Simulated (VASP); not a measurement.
# InSb (I-4m2) in VASP: single point with r2SCAN

Aim: the single point of InSb with r2SCAN.

Program: VASP 6.6.1. These are calculated values, not measurements. Logs are shortened: lines on timing, memory, paths and dates and some standing lists are left out, and cuts for length are marked.

## 1. The cell of the first run

Symmetry: I-4m2, No. 119, tetragonal system. Conventional cell: a = 4.610 Å, b = 4.610 Å, c = 6.510 Å, α = 90.00°, β = 90.00°, γ = 90.00°. In (site symmetry -4m2) has 4 Sb at 2.82 Å within 3.7 Å. Within 3.7 Å of Sb (site symmetry -4m2) lie 4 In at 2.82 Å.

## 2. Single point, r2SCAN

Input file POSCAR:

```
InSb
1.0
    3.2600430000      3.2600430000      0.0000000000
   -3.2600430000      3.2600430000      0.0000000000
    0.0000000000      0.0000000000      6.5098900000
In Sb
2 2
Direct
    0.0000000000      0.0000000000      0.0000000000
    0.5000000000      0.5000000000      0.5000000000
    0.5000000000      0.0000000000      0.2500000000
    0.0000000000      0.5000000000      0.7500000000
```

Input file INCAR.step1:

```
SYSTEM = InSb
PREC = Accurate ; ENCUT = 440
ISMEAR = -1 ; SIGMA = 0.05
LREAL = .False. ; LASPH = .True.
NELM = 120 ; NBANDS = 26
GGA = PE ; ALGO = Normal
EDIFF = 1E-5 ; LWAVE = .True.
LCHARG = .False. ; GGA_COMPAT = .False.
```

Input file INCAR.step2:

```
SYSTEM = InSb
PREC = Accurate ; ENCUT = 440
EDIFF = 1E-6 ; ISMEAR = -1
SIGMA = 0.05 ; LREAL = .False.
LASPH = .True. ; NELM = 120
ALGO = Normal ; ISIF = 2
LWAVE = .False. ; LCHARG = .True.
METAGGA = R2SCAN ; LMIXTAU = .True.
LELF = .True. ; LVHAR = .True.
NBANDS = 26 ; ISTART = 1
GGA_COMPAT = .False.
```

Input file KPOINTS:

```
regular mesh
0
Gamma
  4 4 2
  0 0 0
```

Potentials or basis: VASP PAW PBE potentials, release 64 (In_d, Sb).

Started as:

```bash
$ cat potpaw_PBE.64/In_d/POTCAR potpaw_PBE.64/Sb/POTCAR > POTCAR
$ cp INCAR.step1 INCAR
$ mpirun -np 1 vasp_std > vasp.out
$ cp INCAR.step2 INCAR
$ mpirun -np 1 vasp_std > vasp.out
```

OUTCAR:

```text
SYSTEM = InSb
   PREC = Accurate
   ENCUT = 440
   EDIFF = 1E-6
   ISMEAR = -1
   LREAL = .False.
   LASPH = .True.
   NELM = 120
   ISIF = 2
   METAGGA = R2SCAN
   ISTART = 1

 ion  position               nearest neighbor table
   1  0.000  0.000  0.000-   3 2.82   4 2.82   4 2.82   3 2.82
   2  0.500  0.500  0.500-   3 2.82   4 2.82   3 2.82   4 2.82
   3  0.500  0.000  0.250-   1 2.82   2 2.82   2 2.82   1 2.82
   4  0.000  0.500  0.750-   1 2.82   2 2.82   1 2.82   2 2.82

  LATTYP: Found a simple tetragonal cell.
 ALAT       =     4.6103970245
 C/A-ratio  =     1.4120020392

  Lattice vectors:

 A1 = (   3.2600430000,   3.2600430000,   0.0000000000)
 A2 = (  -3.2600430000,   3.2600430000,   0.0000000000)
 A3 = (   0.0000000000,   0.0000000000,   6.5098900000)

Analysis of symmetry for initial positions (statically):
=====================================================================
 Subroutine PRICEL returns following result:

  LATTYP: Found a body centered tetragonal cell.
 ALAT       =     4.6103970245
 C/A-ratio  =     1.4120020392

  Lattice vectors:

 A1 = (   0.0000000000,  -3.2600430000,  -3.2549450000)
 A2 = (   0.0000000000,   3.2600430000,  -3.2549450000)
 A3 = (   3.2600430000,   0.0000000000,   3.2549450000)

   2 primitive cells build up your supercell.

 Routine SETGRP: Setting up the symmetry group for a
 simple tetragonal supercell.

 Subroutine GETGRP returns: Found  8 space group operations
 (whereof  8 operations were pure point group operations)
 out of a pool of 16 trial point group operations.

The static configuration has the point symmetry D_2d.

Analysis of symmetry for dynamics (positions and initial velocities):
=====================================================================
 Subroutine PRICEL returns following result:

  LATTYP: Found a body centered tetragonal cell.
 ALAT       =     4.6103970245
 C/A-ratio  =     1.4120020392

  Lattice vectors:

 A1 = (   0.0000000000,  -3.2600430000,  -3.2549450000)
 A2 = (   0.0000000000,   3.2600430000,  -3.2549450000)
 A3 = (   3.2600430000,   0.0000000000,   3.2549450000)

   2 primitive cells build up your supercell.

 Routine SETGRP: Setting up the symmetry group for a
 simple tetragonal supercell.

 Subroutine GETGRP returns: Found  8 space group operations
 (whereof  8 operations were pure point group operations)
 out of a pool of 16 trial point group operations.

The dynamic configuration has the point symmetry D_2d.

 Subroutine INISYM returns: Found  8 space group operations
 (whereof  8 operations are pure point group operations),
 and found     2 'primitive' translations

----------------------------------------------------------------------------------------

                                     Primitive cell

  volume of cell :      69.1863

  direct lattice vectors                    reciprocal lattice vectors
     0.000000000 -3.260043000 -3.254945000     0.153372210 -0.153372210 -0.153612427
     0.000000000  3.260043000 -3.254945000     0.153372210  0.153372210 -0.153612427
     3.260043000  0.000000000  3.254945000     0.306744420  0.000000000  0.000000000

  length of vectors
     4.606793605  4.606793605  4.606793605     0.265787222  0.265787222  0.306744420

  position of ions in fractional coordinates (direct lattice)
     0.000000000  0.000000000  0.000000000
     0.750000000  0.250000000  0.500000000

  ion indices of the primitive-cell ions
   primitive index   ion index
                 1           1
                 2           3

----------------------------------------------------------------------------------------

 KPOINTS: regular mesh

Automatic generation of k-mesh.
 Grid dimensions read from file:
 generate k-points for:    4    4    2

 Generating k-lattice:

  Cartesian coordinates                     Fractional coordinates (reciprocal lattice)
     0.038343053  0.038343053  0.000000000     0.250000000  0.000000000  0.000000000
    -0.038343053  0.038343053  0.000000000     0.000000000  0.250000000  0.000000000
     0.000000000  0.000000000  0.076806213     0.000000000  0.000000000  0.500000000

  Length of vectors
     0.054225265  0.054225265  0.076806213

  Shift w.r.t. Gamma in fractional coordinates (k-lattice)
     0.000000000  0.000000000  0.000000000

 Subroutine IBZKPT returns following result:
 ===========================================

 Found     12 irreducible k-points:

 Following reciprocal coordinates:
            Coordinates               Weight
  0.000000  0.000000  0.000000      1.000000
  0.250000  0.000000  0.000000      4.000000
  0.500000  0.000000  0.000000      2.000000
  0.250000  0.250000  0.000000      4.000000
  0.500000  0.250000  0.000000      4.000000
  0.500000  0.500000  0.000000      1.000000
  0.000000  0.000000  0.500000      1.000000
  0.250000  0.000000  0.500000      4.000000
  0.500000  0.000000  0.500000      2.000000
  0.250000  0.250000  0.500000      4.000000
  0.500000  0.250000  0.500000      4.000000
  0.500000  0.500000  0.500000      1.000000
   k-points           NKPTS =     12   k-points in BZ     NKDIM =     12   number of bands    NBANDS=     26
   number of dos      NEDOS =    301   number of ions     NIONS =      4
   total plane-waves  NPLWV =  49152
   dimension x,y,z NGX =    32 NGY =   32 NGZ =   48
   dimension x,y,z NGXF=    64 NGYF=   64 NGZF=   96
   ions per type =               2   2
   NGX,Y,Z   is equivalent  to a cutoff of  11.54, 11.54, 12.26 a.u.
   NGXF,Y,Z  is equivalent  to a cutoff of  23.08, 23.08, 24.52 a.u.
 SYSTEM =  InSb
   PREC   = accura    normal or accurate (medium, high low for compatibility)
   ISTART =      1    job   : 0-new  1-cont  2-samecut
   ICHARG =      0    charge: 1-file 2-atom 10-const
   ISPIN  =      1    spin polarized calculation?
   LNONCOLLINEAR =      F non collinear calculations
   LSORBIT =      F    spin-orbit coupling
   LASPH  =      T    aspherical Exc in radial PAW
   ENCUT  =  440.0 eV  32.34 Ry    5.69 a.u.   7.89  7.89 11.13*2*pi/ulx,y,z
   NELM   =    120;   NELMIN=  2; NELMDL=  0     # of ELM steps
   EDIFF  = 0.1E-05   stopping-criterion for ELM
   LREAL  =      F    real-space projection
   EDIFFG = 0.1E-04   stopping-criterion for IOM
   NSW    =      0    number of steps for IOM
   IBRION =     -1    ionic relax: 0-MD 1-quasi-New 2-CG
   NFREE  =      0    steps in history (QN), initial steepest desc. (CG)
   ISIF   =      2    stress and relaxation
   ISYM   =      2    0-nonsym 1-usesym 2-fastsym
   POTIM  = 0.5000    time-step for ionic-motion
   TEBEG  =    0.0;   TEEND  =   0.0 temperature during run
   PSTRESS=    0.0 pullay stress
   NELECT =      36.0000    total number of electrons
   NUPDOWN=      -1.0000    fix difference up-down
   EMIN   =  10.00;   EMAX   =-10.00  energy-range for DOS
   EFERMI =   0.00;   METHOD = LEGACY
   ISMEAR =    -1;   SIGMA  =   0.05  broadening in eV -4-tet -1-fermi 0-gaus
   EFERMI_NEDOS =   21; number of points for ismear=-14 and -15
   IALGO  =     38    algorithm
   IMIX   =      4    mixing-type and parameters
     AMIX     =   0.40;   BMIX     =  1.00
     AMIX_MAG =   1.60;   BMIX_MAG =  1.00
  volume/ion in A,a.u.               =      34.59       233.45
  Fermi-wavevector in a.u.,A,eV,Ry     =   1.045103  1.974957 14.860818  1.092239
  Thomas-Fermi vector in A             =   2.179884
   LORBIT       =      0    0 simple, 1 ext, 2 COOP (PROOUT), +10 PAW based schemes
   METAGGA = R2SCAN    functional components
   LHFCALC =     F    Hartree Fock is set to
   AEXX    =    0.0000 exact exchange contribution
   IVDW    =     0    specifies the selected vdW correction
   LEPSILON=     F    determine dielectric tensor
   LRPA    =     F    only Hartree local field effects (RPA)
 non-spin polarized calculation
  energy-cutoff  :      440.00
  volume of cell :      138.37
 maximum number of plane-waves:      2918
 NGX is ok and might be reduce to    32

 number of electron      35.9999980 magnetization

 Free energy of the ion-electron system (eV)
  ---------------------------------------------------
  ext. energy  EPLUGINS =         0.00000000
  ---------------------------------------------------
  free energy    TOTEN  =       -97.41246908 eV

  energy without entropy =      -97.40694992  energy(sigma->0) =      -97.40970950

 E-fermi :   4.8499     XC(G=0):  -9.1591

 val. band max:        4.7547782071   @ k =   0.0000   0.0000   0.0000
 cond. band min:       4.8789798574   @ k =   0.0000   0.0000   0.0000
 fundamental gap:      0.1242016503
 Fermi energy:         4.8498955699

 k-point     1 :       0.0000    0.0000    0.0000
  band No.  band energies     occupation
      1     -10.4033      2.00000
      2     -10.3259      2.00000
      3     -10.3259      2.00000
      4     -10.3221      2.00000
      5     -10.2806      2.00000
      6     -10.2806      2.00000
[... 18 lines left out ...]
     25      10.9116      0.00000
     26      13.3771      0.00000

 k-point     2 :       0.2500    0.0000    0.0000
  band No.  band energies     occupation
      1     -10.3926      2.00000
      2     -10.3442      2.00000
      3     -10.3189      2.00000
      4     -10.3117      2.00000
      5     -10.2896      2.00000
      6     -10.2868      2.00000
[... 18 lines left out ...]
     25      11.4289      0.00000
     26      11.5608      0.00000

 k-point     3 :       0.5000    0.0000    0.0000
  band No.  band energies     occupation
      1     -10.3731      2.00000
      2     -10.3731      2.00000
      3     -10.3025      2.00000
      4     -10.3025      2.00000
      5     -10.2994      2.00000
      6     -10.2994      2.00000
[... 224 lines left out ...]
 k-point    11 :       0.5000    0.2500    0.5000
  band No.  band energies     occupation
      1     -10.3829      2.00000
      2     -10.3829      2.00000
      3     -10.3002      2.00000
      4     -10.3002      2.00000
      5     -10.2914      2.00000
      6     -10.2914      2.00000
[... 18 lines left out ...]
     25      11.2975      0.00000
     26      11.2975      0.00000

 k-point    12 :       0.5000    0.5000    0.5000
  band No.  band energies     occupation
      1     -10.3939      2.00000
      2     -10.3939      2.00000
      3     -10.2954      2.00000
      4     -10.2954      2.00000
      5     -10.2792      2.00000
      6     -10.2792      2.00000
[... 18 lines left out ...]
     25      10.0258      0.00000
     26      10.0258      0.00000

------------------------ aborting loop because EDIFF is reached ----------------------------------------

  FORCE on cell =-STRESS in cart. coord.  units (eV):
  Direction    XX          YY          ZZ          XY          YZ          ZX
  --------------------------------------------------------------------------------------
  -------------------------------------------------------------------------------------
  Total        1.0241444      1.0241444      0.5460764      0.0000000      0.0000000      0.0000000
  in kB       11.8582743     11.8582743      6.3228623      0.0000000      0.0000000      0.0000000
  external PRESSURE =      10.0131369 kB  Pullay stress =       0.0000000 kB

 VOLUME and BASIS-vectors are now :
 -----------------------------------------------------------------------------
  energy-cutoff  :      440.00
  volume of cell :      138.37
      direct lattice vectors                 reciprocal lattice vectors
     3.260043000  3.260043000  0.000000000     0.153372210  0.153372210  0.000000000
    -3.260043000  3.260043000  0.000000000    -0.153372210  0.153372210  0.000000000
     0.000000000  0.000000000  6.509890000     0.000000000  0.000000000  0.153612427

 POSITION                                       TOTAL-FORCE (eV/Angst)
 -----------------------------------------------------------------------------------
      0.00000      0.00000      0.00000        -0.000000     -0.000000     -0.000000
      0.00000      3.26004      3.25495         0.000000      0.000000      0.000000
      1.63002      1.63002      1.62747        -0.000000     -0.000000     -0.000000
     -1.63002      1.63002      4.88242        -0.000000     -0.000000     -0.000000
 -----------------------------------------------------------------------------------
    total drift:                               -0.000000      0.000000     -0.000000

  FREE ENERGIE OF THE ION-ELECTRON SYSTEM (eV)
  ---------------------------------------------------
  free  energy   TOTEN  =       -97.4124690832 eV

  energy  without entropy=      -97.4069499217  energy(sigma->0) =      -97.40970950
```

Wall time 1.8 min (1 thread of Intel Xeon 8481C, shared host); peak memory 0.23 GiB.

What came out:

```
Free energy            : -97.4125 eV
Pressure               : 1.0 GPa
Band gap on the k mesh : 0.12 eV
```

Stress tensor (GPa, compression positive):
```
1.19 0.00 0.00
0.00 1.19 0.00
0.00 0.00 0.63
```

Caveat: the k points lie up to 0.48 Å⁻¹ apart; semilocal functionals underestimate gaps, and a narrow one can read as zero; the PAW data sets were made with another functional, which shifts forces and pressure a little; spin-orbit coupling is left out, which moves the levels of the heavy elements.
